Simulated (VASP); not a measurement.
# SrO (P6_3/mmc) in VASP: single point with PBE-based screened hybrid with 20 % exact exchange

Aim: the single point of SrO with PBE-based screened hybrid with 20 % exact exchange.

Everything below comes from runs of VASP 6.6.1. Logs are shortened: lines on timing, memory, paths and dates and some standing lists are left out, and cuts for length are marked.

## (1) The cell of the first run

Symmetry: P6_3/mmc, No. 194, hexagonal system. The conventional cell has a = 4.270 Å, b = 4.270 Å, c = 5.144 Å, α = 90.00°, β = 90.00°, γ = 120.00°. Sr (site symmetry -6m2) has 5 O at 2.47 to 2.57 Å within 3.3 Å. O (site symmetry -6m2) has 5 Sr at 2.47 to 2.57 Å within 3.3 Å.

## (2) Single point, PBE-based screened hybrid with 20 % exact exchange

POSCAR

```
SrO
1.0
    4.2700309501      0.0000000000      0.0000000000
   -2.1350154750      3.6979552777      0.0000000000
    0.0000000000      0.0000000000      5.1444468281
Sr O
2 2
Direct
    0.3333333333      0.6666666667     -0.0625000000
    0.6666666667      0.3333333333      0.4375000000
    0.3333333333      0.6666666667      0.4375000000
    0.6666666667      0.3333333333      0.9375000000
```

INCAR.step1

```
  PREC = Accurate
  ENCUT = 520
  EDIFF = 1E-5
  ISMEAR = 0
  SIGMA = 0.01
  LREAL = F
  LASPH = T
  NELM = 100
  ALGO = Normal
  ISIF = 2
  LWAVE = T
  LCHARG = F
  GGA = PE
  NBANDS = 24
```

INCAR.step2

```
  PREC = Accurate
  ENCUT = 520
  EDIFF = 1E-6
  ISMEAR = 0
  SIGMA = 0.01
  LREAL = F
  LASPH = T
  NELM = 100
  ALGO = Normal
  ISIF = 2
  LWAVE = F
  LCHARG = F
  GGA = PE
  LHFCALC = T
  AEXX = 0.2
  HFSCREEN = 0.2078
  PRECFOCK = Normal
  ISTART = 1
  NBANDS = 24
```

KPOINTS

```
Automatic mesh
0
Gamma
  6 6 2
```

Potentials or basis: VASP PAW PBE potentials, release 64 (Sr_sv, O).

Launch:

```bash
$ cat potpaw_PBE.64/Sr_sv/POTCAR potpaw_PBE.64/O/POTCAR > POTCAR
$ cp INCAR.step1 INCAR
$ mpirun -np 1 vasp_std > vasp.out
$ cp INCAR.step2 INCAR
$ mpirun -np 1 vasp_std > vasp.out
```

OUTCAR:

```text
PREC = Accurate
   ENCUT = 520
   EDIFF = 1E-6
   ISMEAR = 0
   LREAL = F
   LASPH = T
   NELM = 100
   ISIF = 2
   GGA = PE
   LHFCALC = T
   AEXX = 0.2
   HFSCREEN = 0.2078
   PRECFOCK = Normal
   ISTART = 1

 ion  position               nearest neighbor table
   1  0.333  0.667  0.938-   4 2.47   4 2.47   4 2.47   3 2.57   3 2.57   2 3.56   2 3.56   2 3.56
                             2 3.56   2 3.56   2 3.56
   2  0.667  0.333  0.438-   3 2.47   3 2.47   3 2.47   4 2.57   4 2.57   1 3.56   1 3.56   1 3.56
                             1 3.56   1 3.56   1 3.56
   3  0.333  0.667  0.438-   2 2.47   2 2.47   2 2.47   1 2.57   1 2.57
   4  0.667  0.333  0.938-   1 2.47   1 2.47   1 2.47   2 2.57   2 2.57

  LATTYP: Found a hexagonal cell.
 ALAT       =     4.2700309501
 C/A-ratio  =     1.2047797518

  Lattice vectors:

 A1 = (   4.2700309501,   0.0000000000,   0.0000000000)
 A2 = (  -2.1350154750,   3.6979552777,   0.0000000000)
 A3 = (   0.0000000000,   0.0000000000,   5.1444468281)

Analysis of symmetry for initial positions (statically):
=====================================================================
 Subroutine PRICEL returns:
 Original cell was already a primitive cell.

 Routine SETGRP: Setting up the symmetry group for a
 hexagonal supercell.

 Subroutine GETGRP returns: Found 24 space group operations
 (whereof  6 operations were pure point group operations)
 out of a pool of 24 trial point group operations.

The static configuration has the point symmetry C_3v.
 The point group associated with its full space group is D_6h.

Analysis of symmetry for dynamics (positions and initial velocities):
=====================================================================
 Subroutine PRICEL returns:
 Original cell was already a primitive cell.

 Routine SETGRP: Setting up the symmetry group for a
 hexagonal supercell.

 Subroutine GETGRP returns: Found 24 space group operations
 (whereof  6 operations were pure point group operations)
 out of a pool of 24 trial point group operations.

The dynamic configuration has the point symmetry C_3v.
 The point group associated with its full space group is D_6h.

 Subroutine INISYM returns: Found 24 space group operations
 (whereof  6 operations are pure point group operations),
 and found     1 'primitive' translations

----------------------------------------------------------------------------------------

                                     Primitive cell

  volume of cell :      81.2328

  direct lattice vectors                    reciprocal lattice vectors
     4.270030950  0.000000000  0.000000000     0.234190340  0.135209856  0.000000000
    -2.135015475  3.697955278  0.000000000     0.000000000  0.270419712  0.000000000
     0.000000000  0.000000000  5.144446828     0.000000000  0.000000000  0.194384359

  length of vectors
     4.270030950  4.270030950  5.144446828     0.270419712  0.270419712  0.194384359

  position of ions in fractional coordinates (direct lattice)
     0.333333333  0.666666667  0.937500000
     0.666666667  0.333333333  0.437500000
     0.333333333  0.666666667  0.437500000
     0.666666667  0.333333333  0.937500000

  ion indices of the primitive-cell ions
   primitive index   ion index
                 1           1
                 2           2
                 3           3
                 4           4

----------------------------------------------------------------------------------------

 KPOINTS: Automatic mesh

Automatic generation of k-mesh.
 Grid dimensions read from file:
 generate k-points for:    6    6    2

 Generating k-lattice:

  Cartesian coordinates                     Fractional coordinates (reciprocal lattice)
     0.039031723  0.022534976  0.000000000     0.166666667  0.000000000  0.000000000
     0.000000000  0.045069952  0.000000000     0.000000000  0.166666667  0.000000000
     0.000000000  0.000000000  0.097192180     0.000000000  0.000000000  0.500000000

  Length of vectors
     0.045069952  0.045069952  0.097192180

  Shift w.r.t. Gamma in fractional coordinates (k-lattice)
     0.000000000  0.000000000  0.000000000

 Subroutine IBZKPT returns following result:
 ===========================================

 Found     14 irreducible k-points:

 Following reciprocal coordinates:
            Coordinates               Weight
  0.000000  0.000000  0.000000      1.000000
  0.166667  0.000000  0.000000      6.000000
  0.333333  0.000000  0.000000      6.000000
  0.500000  0.000000  0.000000      3.000000
  0.166667  0.166667  0.000000      6.000000
  0.333333  0.166667  0.000000     12.000000
  0.333333  0.333333  0.000000      2.000000
  0.000000  0.000000  0.500000      1.000000
  0.166667  0.000000  0.500000      6.000000
  0.333333  0.000000  0.500000      6.000000
  0.500000  0.000000  0.500000      3.000000
  0.166667  0.166667  0.500000      6.000000
  0.333333  0.166667  0.500000     12.000000
  0.333333  0.333333  0.500000      2.000000
   k-points           NKPTS =     14   k-points in BZ     NKDIM =     72   number of bands    NBANDS=     24
   number of dos      NEDOS =    301   number of ions     NIONS =      4
   total plane-waves  NPLWV =  40960
   dimension x,y,z NGX =    32 NGY =   32 NGZ =   40
   dimension x,y,z NGXF=    64 NGYF=   64 NGZF=   80
   ions per type =               2   2
   NGX,Y,Z   is equivalent  to a cutoff of  12.46, 12.46, 12.93 a.u.
   NGXF,Y,Z  is equivalent  to a cutoff of  24.92, 24.92, 25.85 a.u.
 SYSTEM =  unknown system
   PREC   = accura    normal or accurate (medium, high low for compatibility)
   ISTART =      1    job   : 0-new  1-cont  2-samecut
   ICHARG =      0    charge: 1-file 2-atom 10-const
   ISPIN  =      1    spin polarized calculation?
   LNONCOLLINEAR =      F non collinear calculations
   LSORBIT =      F    spin-orbit coupling
   LASPH  =      T    aspherical Exc in radial PAW
   ENCUT  =  520.0 eV  38.22 Ry    6.18 a.u.   7.94  7.94  9.57*2*pi/ulx,y,z
   NELM   =    100;   NELMIN=  2; NELMDL=  0     # of ELM steps
   EDIFF  = 0.1E-05   stopping-criterion for ELM
   LREAL  =      F    real-space projection
   EDIFFG = 0.1E-04   stopping-criterion for IOM
   NSW    =      0    number of steps for IOM
   IBRION =     -1    ionic relax: 0-MD 1-quasi-New 2-CG
   NFREE  =      0    steps in history (QN), initial steepest desc. (CG)
   ISIF   =      2    stress and relaxation
   ISYM   =      3    0-nonsym 1-usesym 2-fastsym
   POTIM  = 0.5000    time-step for ionic-motion
   TEBEG  =    0.0;   TEEND  =   0.0 temperature during run
   PSTRESS=    0.0 pullay stress
   NELECT =      32.0000    total number of electrons
   NUPDOWN=      -1.0000    fix difference up-down
   EMIN   =  10.00;   EMAX   =-10.00  energy-range for DOS
   EFERMI =   0.00;   METHOD = LEGACY
   ISMEAR =     0;   SIGMA  =   0.01  broadening in eV -4-tet -1-fermi 0-gaus
   EFERMI_NEDOS =   21; number of points for ismear=-14 and -15
   IALGO  =     38    algorithm
   IMIX   =      1    mixing-type and parameters
     AMIX     =   0.40;   BMIX     =  1.00
     AMIX_MAG =   1.60;   BMIX_MAG =  1.00
  volume/ion in A,a.u.               =      20.31       137.05
  Fermi-wavevector in a.u.,A,eV,Ry     =   1.200092  2.267844 19.595378  1.440220
  Thomas-Fermi vector in A             =   2.335937
   LORBIT       =      0    0 simple, 1 ext, 2 COOP (PROOUT), +10 PAW based schemes
   GGA     = PE    functional components
   LHFCALC =     T    Hartree Fock is set to
   PRECFOCK=normal    Normal, Fast or Accurate (Low or Medium for compatibility)
   ENCUT4O =  -1.0   cutoff for four orbital integrals eV
   NKREDX  =     1    reduce k-point grid by
   NKREDY  =     1    reduce k-point grid by
   NKREDZ  =     1    reduce k-point grid by
   AEXX    =    0.2000 exact exchange contribution
   HFSCREEN=    0.2078 screening length (either q_TF or 0.3 A-1)
   HFSCREENC=   0.2078 screening length for correlation (either q_TF or 0.3 A-1)
   ENCUTFOCK=  -1.0 apply spherical cutoff to Coloumb kernel
   IVDW    =     0    specifies the selected vdW correction
   LEPSILON=     F    determine dielectric tensor
   LRPA    =     F    only Hartree local field effects (RPA)
 non-spin polarized calculation
 Gauss-broadening in eV      SIGMA  =   0.01
  energy-cutoff  :      520.00
  volume of cell :       81.23
 maximum number of plane-waves:      2208
 NGX is ok and might be reduce to    32

 number of electron      32.0000008 magnetization

 Free energy of the ion-electron system (eV)
  ---------------------------------------------------
  ext. energy  EPLUGINS =         0.00000000
  ---------------------------------------------------
  free energy    TOTEN  =       -27.19205097 eV

  energy without entropy =      -27.19205097  energy(sigma->0) =      -27.19205097

 E-fermi :   0.0440     XC(G=0):  -7.7161

 val. band max:       -0.0360887870   @ k =   0.0000   0.0000   0.0000
 cond. band min:       3.6669183498   @ k =   0.0000   0.0000   0.0000
 fundamental gap:      3.7030071367
 Fermi energy:         0.0440305100

 k-point     1 :       0.0000    0.0000    0.0000
  band No.  band energies     occupation
      1     -34.0053      2.00000
      2     -33.8268      2.00000
      3     -16.2289      2.00000
      4     -16.2270      2.00000
      5     -15.5621      2.00000
      6     -15.1355      2.00000
[... 16 lines left out ...]
     23       9.9519      0.00000
     24      10.1992      0.00000

 k-point     2 :       0.1667    0.0000    0.0000
  band No.  band energies     occupation
      1     -33.9899      2.00000
      2     -33.8324      2.00000
      3     -16.5819      2.00000
      4     -16.5319      2.00000
      5     -15.5036      2.00000
      6     -15.1758      2.00000
[... 16 lines left out ...]
     23       9.8220      0.00000
     24       9.8463      0.00000

 k-point     3 :       0.3333    0.0000    0.0000
  band No.  band energies     occupation
      1     -33.9529      2.00000
      2     -33.8498      2.00000
      3     -17.0201      2.00000
      4     -16.9495      2.00000
      5     -15.3543      2.00000
      6     -15.2490      2.00000
[... 16 lines left out ...]
     23       9.6463      0.00000
     24      10.1405      0.00000

 k-point     4 :       0.5000    0.0000    0.0000
  band No.  band energies     occupation
      1     -33.9261      2.00000
      2     -33.8668      2.00000
      3     -17.1881      2.00000
      4     -17.1142      2.00000
      5     -15.2830      2.00000
      6     -15.2359      2.00000
[... 16 lines left out ...]
     23       9.9402      0.00000
     24      10.1979      0.00000

 k-point     5 :       0.1667    0.1667    0.0000
  band No.  band energies     occupation
      1     -33.9634      2.00000
      2     -33.8442      2.00000
      3     -16.9169      2.00000
      4     -16.8607      2.00000
      5     -15.3980      2.00000
      6     -15.2569      2.00000
[... 16 lines left out ...]
     23       9.8181      0.00000
     24      10.2744      0.00000

 k-point     6 :       0.3333    0.1667    0.0000
  band No.  band energies     occupation
      1     -33.9262      2.00000
      2     -33.8667      2.00000
      3     -17.1651      2.00000
      4     -17.1159      2.00000
      5     -15.3487      2.00000
      6     -15.2368      2.00000
[... 16 lines left out ...]
     23       9.8487      0.00000
     24      10.1644      0.00000
[... 109 lines left out ...]
 k-point    11 :       0.5000    0.0000    0.5000
  band No.  band energies     occupation
      1     -33.8945      2.00000
      2     -33.8945      2.00000
      3     -17.5273      2.00000
      4     -17.5273      2.00000
      5     -15.0578      2.00000
      6     -15.0578      2.00000
[... 16 lines left out ...]
     23      10.3847      0.00000
     24      10.3847      0.00000

 k-point    12 :       0.1667    0.1667    0.5000
  band No.  band energies     occupation
      1     -33.9023      2.00000
      2     -33.9023      2.00000
      3     -17.3100      2.00000
      4     -17.3100      2.00000
      5     -15.0478      2.00000
      6     -15.0478      2.00000
[... 16 lines left out ...]
     23       9.7678      0.00000
     24       9.7678      0.00000

 k-point    13 :       0.3333    0.1667    0.5000
  band No.  band energies     occupation
      1     -33.8945      2.00000
      2     -33.8945      2.00000
      3     -17.5198      2.00000
      4     -17.5198      2.00000
      5     -15.1068      2.00000
      6     -15.1068      2.00000
[... 16 lines left out ...]
     23      10.4654      0.00000
     24      10.4654      0.00000

 k-point    14 :       0.3333    0.3333    0.5000
  band No.  band energies     occupation
      1     -33.8919      2.00000
      2     -33.8919      2.00000
      3     -17.5769      2.00000
      4     -17.5769      2.00000
      5     -15.1614      2.00000
      6     -15.1613      2.00000
[... 16 lines left out ...]
     23      10.6641      0.00000
     24      10.6641      0.00000

------------------------ aborting loop because EDIFF is reached ----------------------------------------

  FORCE on cell =-STRESS in cart. coord.  units (eV):
  Direction    XX          YY          ZZ          XY          YZ          ZX
  --------------------------------------------------------------------------------------
  -------------------------------------------------------------------------------------
  Total        0.1854174      0.1854174      0.7021147      0.0000000     -0.0000000      0.0000000
  in kB        3.6570405      3.6570405     13.8480068      0.0000000     -0.0000000      0.0000000
  external PRESSURE =       7.0540293 kB  Pullay stress =       0.0000000 kB

 VOLUME and BASIS-vectors are now :
 -----------------------------------------------------------------------------
  energy-cutoff  :      520.00
  volume of cell :       81.23
      direct lattice vectors                 reciprocal lattice vectors
     4.270030950  0.000000000  0.000000000     0.234190340  0.135209856  0.000000000
    -2.135015475  3.697955278  0.000000000     0.000000000  0.270419712  0.000000000
     0.000000000  0.000000000  5.144446828     0.000000000  0.000000000  0.194384359

 POSITION                                       TOTAL-FORCE (eV/Angst)
 -----------------------------------------------------------------------------------
     -0.00000      2.46530      4.82292        -0.000000      0.000000      0.000000
      2.13502      1.23265      2.25070         0.000000     -0.000000     -0.000000
     -0.00000      2.46530      2.25070         0.000000      0.000000      0.000000
      2.13502      1.23265      4.82292        -0.000000     -0.000000     -0.000000
 -----------------------------------------------------------------------------------
    total drift:                                0.000003      0.000021     -0.000002

  FREE ENERGIE OF THE ION-ELECTRON SYSTEM (eV)
  ---------------------------------------------------
  free  energy   TOTEN  =       -27.1920509712 eV

  energy  without entropy=      -27.1920509712  energy(sigma->0) =      -27.19205097
```

Wall time 69 min (1 thread of Oxide Virtual Turin-like, shared host); peak memory 0.3 GiB.

Results:

- Free energy: -27.1921 eV
- Pressure: 0.7 GPa
- Band gap on the k mesh: 3.70 eV

Caveat: the k points lie up to 0.61 Å⁻¹ apart; the structure was generated, so it needn't be the stable form of SrO; the PAW data sets were made with another functional, which shifts forces and pressure a little.
